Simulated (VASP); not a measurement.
# AlN (P6_3mc) in VASP: notebook, part 2 of 2

VASP 6.6.1. Earlier steps stand in the parts before.

### 3 Single point, r2SCAN

POSCAR reads:

```
AlN
1.0
    3.1066945046      0.0000000000      0.0000000000
   -1.5533472523      2.6904763628      0.0000000000
    0.0000000000      0.0000000000      4.9785885553
Al N
2 2
Direct
    0.3333333333      0.6666666667     -0.0007956040
    0.6666666667      0.3333333333      0.4992043960
    0.3333333333      0.6666666667      0.3807956040
    0.6666666667      0.3333333333      0.8807956040
```

INCAR.step1 reads:

```
SYSTEM = AlN
ALGO = Normal
EDIFF = 1E-5
ENCUT = 660
GGA = PE
GGA_COMPAT = .FALSE.
ISMEAR = 0
LASPH = .TRUE.
LCHARG = .FALSE.
LREAL = .FALSE.
LWAVE = .TRUE.
NBANDS = 16
NELM = 120
PREC = Accurate
SIGMA = 0.01
```

INCAR.step2 reads:

```
SYSTEM = AlN
ALGO = Normal
EDIFF = 1E-6
ENCUT = 660
GGA_COMPAT = .FALSE.
ISIF = 2
ISMEAR = 0
ISTART = 1
LASPH = .TRUE.
LCHARG = .FALSE.
LMIXTAU = .TRUE.
LREAL = .FALSE.
LWAVE = .FALSE.
METAGGA = R2SCAN
NBANDS = 16
NELM = 120
PREC = Accurate
SIGMA = 0.01
```

KPOINTS reads:

```
k-points
0
G
  6 6 4
  0 0 0
```

Potentials or basis: VASP PAW PBE potentials, release 64 (Al, N).

The run is started by

```sh
> cat potpaw_PBE.64/Al/POTCAR potpaw_PBE.64/N/POTCAR > POTCAR
> cp INCAR.step1 INCAR
> mpirun -np 1 vasp_std > vasp.out
> cp INCAR.step2 INCAR
> mpirun -np 1 vasp_std > vasp.out
```

OUTCAR:

```text
SYSTEM = AlN
   EDIFF = 1E-6
   ENCUT = 660
   ISIF = 2
   ISMEAR = 0
   ISTART = 1
   LASPH = .TRUE.
   LREAL = .FALSE.
   METAGGA = R2SCAN
   NELM = 120
   PREC = Accurate

 ion  position               nearest neighbor table
   1  0.333  0.667  0.999-   4 1.89   4 1.89   4 1.89   3 1.90   2 3.07   2 3.07   2 3.07   2 3.07
                             2 3.07   2 3.07
   2  0.667  0.333  0.499-   3 1.89   3 1.89   3 1.89   4 1.90   1 3.07   1 3.07   1 3.07   1 3.07
                             1 3.07   1 3.07
   3  0.333  0.667  0.381-   2 1.89   2 1.89   2 1.89   1 1.90
   4  0.667  0.333  0.881-   1 1.89   1 1.89   1 1.89   2 1.90

  LATTYP: Found a hexagonal cell.
 ALAT       =     3.1066945046
 C/A-ratio  =     1.6025356043

  Lattice vectors:

 A1 = (   3.1066945046,   0.0000000000,   0.0000000000)
 A2 = (  -1.5533472523,   2.6904763628,   0.0000000000)
 A3 = (   0.0000000000,   0.0000000000,   4.9785885553)

Analysis of symmetry for initial positions (statically):
=====================================================================
 Subroutine PRICEL returns:
 Original cell was already a primitive cell.

 Routine SETGRP: Setting up the symmetry group for a
 hexagonal supercell.

 Subroutine GETGRP returns: Found 12 space group operations
 (whereof  6 operations were pure point group operations)
 out of a pool of 24 trial point group operations.

The static configuration has the point symmetry C_3v.
 The point group associated with its full space group is C_6v.

Analysis of symmetry for dynamics (positions and initial velocities):
=====================================================================
 Subroutine PRICEL returns:
 Original cell was already a primitive cell.

 Routine SETGRP: Setting up the symmetry group for a
 hexagonal supercell.
[... 123 lines left out ...]
   IALGO  =     38    algorithm
   IMIX   =      4    mixing-type and parameters
     AMIX     =   0.40;   BMIX     =  1.00
     AMIX_MAG =   1.60;   BMIX_MAG =  1.00
  volume/ion in A,a.u.               =      10.40        70.21
  Fermi-wavevector in a.u.,A,eV,Ry     =   1.190429  2.249585 19.281105  1.417121
  Thomas-Fermi vector in A             =   2.326514
   LORBIT       =      0    0 simple, 1 ext, 2 COOP (PROOUT), +10 PAW based schemes
   METAGGA = R2SCAN    functional components
   LHFCALC =     F    Hartree Fock is set to
   AEXX    =    0.0000 exact exchange contribution
   IVDW    =     0    specifies the selected vdW correction
   LEPSILON=     F    determine dielectric tensor
   LRPA    =     F    only Hartree local field effects (RPA)
 non-spin polarized calculation
 Gauss-broadening in eV      SIGMA  =   0.01
  energy-cutoff  :      660.00
  volume of cell :       41.61
 maximum number of plane-waves:      1641
 NGX is ok and might be reduce to    28
   NGX = 13   NGY = 13   NGZ = 21

 number of electron      16.0000001 magnetization

 Free energy of the ion-electron system (eV)
  ---------------------------------------------------
  ext. energy  EPLUGINS =         0.00000000
  ---------------------------------------------------
  free energy    TOTEN  =       -38.45329638 eV

  energy without entropy =      -38.45329638  energy(sigma->0) =      -38.45329638

 E-fermi :   6.0367     XC(G=0): -11.4166

 val. band max:        5.9186326644   @ k =   0.0000   0.0000   0.0000
 cond. band min:      10.8381813995   @ k =   0.0000   0.0000   0.0000
 fundamental gap:      4.9195487351
 Fermi energy:         6.0366594200

 k-point     1 :       0.0000    0.0000    0.0000
  band No.  band energies     occupation
      1     -10.0625      2.00000
      2      -7.9406      2.00000
      3      -0.1512      2.00000
      4       5.0342      2.00000
      5       5.0342      2.00000
      6       5.6947      2.00000
[... 376 lines left out ...]
      3       1.0482      2.00000
      4       1.0482      2.00000
      5       1.9978      2.00000
      6       1.9978      2.00000
[... 8 lines left out ...]
     15      20.6805      0.00000
     16      20.6805      0.00000

------------------------ aborting loop because EDIFF is reached ----------------------------------------

  FORCE on cell =-STRESS in cart. coord.  units (eV):
  Direction    XX          YY          ZZ          XY          YZ          ZX
  --------------------------------------------------------------------------------------
  -------------------------------------------------------------------------------------
  Total       -0.0910987     -0.0910987     -0.0966104      0.0000000      0.0000000      0.0000000
  in kB       -3.5074301     -3.5074301     -3.7196358      0.0000000      0.0000000      0.0000000
  external PRESSURE =      -3.5781653 kB  Pullay stress =       0.0000000 kB

 VOLUME and BASIS-vectors are now :
 -----------------------------------------------------------------------------
  energy-cutoff  :      660.00
  volume of cell :       41.61
      direct lattice vectors                 reciprocal lattice vectors
     3.106694505  0.000000000  0.000000000     0.321885528  0.185840696  0.000000000
    -1.553347252  2.690476363  0.000000000     0.000000000  0.371681392  0.000000000
     0.000000000  0.000000000  4.978588555     0.000000000  0.000000000  0.200860141

 POSITION                                       TOTAL-FORCE (eV/Angst)
 -----------------------------------------------------------------------------------
     -0.00000      1.79365      4.97463         0.000000      0.000000      0.000061
      1.55335      0.89683      2.48533        -0.000000      0.000000      0.000061
     -0.00000      1.79365      1.89582        -0.000000      0.000000     -0.000061
      1.55335      0.89683      4.38512        -0.000000     -0.000000     -0.000061
 -----------------------------------------------------------------------------------
    total drift:                               -0.000000      0.000000      0.013542

  FREE ENERGIE OF THE ION-ELECTRON SYSTEM (eV)
  ---------------------------------------------------
  free  energy   TOTEN  =       -38.4532963751 eV

  energy  without entropy=      -38.4532963751  energy(sigma->0) =      -38.45329638
```

OUTCAR.step1:

```text
SYSTEM = AlN
   EDIFF = 1E-5
   ENCUT = 660
   GGA = PE
   ISMEAR = 0
   LASPH = .TRUE.
   LREAL = .FALSE.
   NELM = 120
[... 625 lines left out ...]
      1.55335      0.89683      2.48533        -0.000000      0.000000     -0.010273
     -0.00000      1.79365      1.89582         0.000000     -0.000000      0.010273
      1.55335      0.89683      4.38512        -0.000000      0.000000      0.010273
 -----------------------------------------------------------------------------------
    total drift:                               -0.000000      0.000000     -0.000578

  FREE ENERGIE OF THE ION-ELECTRON SYSTEM (eV)
  ---------------------------------------------------
  free  energy   TOTEN  =       -29.7736240230 eV

  energy  without entropy=      -29.7736240230  energy(sigma->0) =      -29.77362402
```

OSZICAR.step1:

```text
N       E                     dE             d eps       ncg     rms          rms(c)
DAV:   1     0.547183342315E+02    0.54718E+02   -0.85132E+03   672   0.109E+03
DAV:   2    -0.298699836057E+02   -0.84588E+02   -0.76688E+02   944   0.223E+02
DAV:   3    -0.345088991268E+02   -0.46389E+01   -0.46225E+01   888   0.573E+01
DAV:   4    -0.345407251332E+02   -0.31826E-01   -0.31823E-01   816   0.508E+00
DAV:   5    -0.345411405515E+02   -0.41542E-03   -0.41542E-03   864   0.598E-01    0.122E+01
DAV:   6    -0.297539272927E+02    0.47872E+01   -0.10663E+01   848   0.259E+01    0.412E+00
DAV:   7    -0.297855600077E+02   -0.31633E-01   -0.76193E-01   720   0.618E+00    0.294E+00
DAV:   8    -0.297782707605E+02    0.72892E-02   -0.61827E-02   776   0.254E+00    0.573E-01
DAV:   9    -0.297731032950E+02    0.51675E-02   -0.11677E-02   920   0.851E-01    0.249E-01
DAV:  10    -0.297737634162E+02   -0.66012E-03   -0.27106E-03   736   0.345E-01    0.154E-01
DAV:  11    -0.297736201456E+02    0.14327E-03   -0.32627E-04   808   0.149E-01    0.334E-02
DAV:  12    -0.297736240230E+02   -0.38774E-05   -0.18220E-05   728   0.330E-02
   1 F= -.29773624E+02 E0= -.29773624E+02  d E =-.549990E-19
```

Run time: 87 s. Hardware: 1 thread of AMD EPYC (Zen 4), shared host; peak memory 0.16 GiB.

What came out:

| Item | Value |
| --- | --- |
| Free energy | -38.4533 eV |
| Pressure | -0.4 GPa |
| Band gap on the k mesh | 4.92 eV |

Levels at points of the mesh, in eV from the valence-band top:
```tsv
k point	band 6	band 7	band 8	band 9	band 10	band 11
(0.00, 0.00, 0.00)	-0.22	-0.22	0.00	4.92	7.54	11.61
(0.50, 0.00, 0.00)	-2.14	-1.77	-0.71	6.45	6.56	9.05
(0.00, 0.00, 0.50)	-0.56	-0.56	-0.56	7.26	7.26	11.31
(0.50, 0.00, 0.50)	-1.50	-1.39	-1.39	6.00	6.00	10.15
```

Caveat: the PAW data sets were made with another functional, which shifts forces and pressure a little.

### 4 Comparison with measurements

Step 3. Measured gap of AlN: 6.034 eV (an exciton energy, a little under the gap; 10 K; quoted in “Self-assembly of well-separated AlN nanowires directly on sputtered metallic TiN films”, 2019, arxiv:1910.07391). This calculation gives 4.92 eV (-1.11 eV). 2 values of this kind are on record (6.034 to 6.0343 eV); this one was drawn at random. The value is that of r2SCAN, without temperature or zero-point motion.
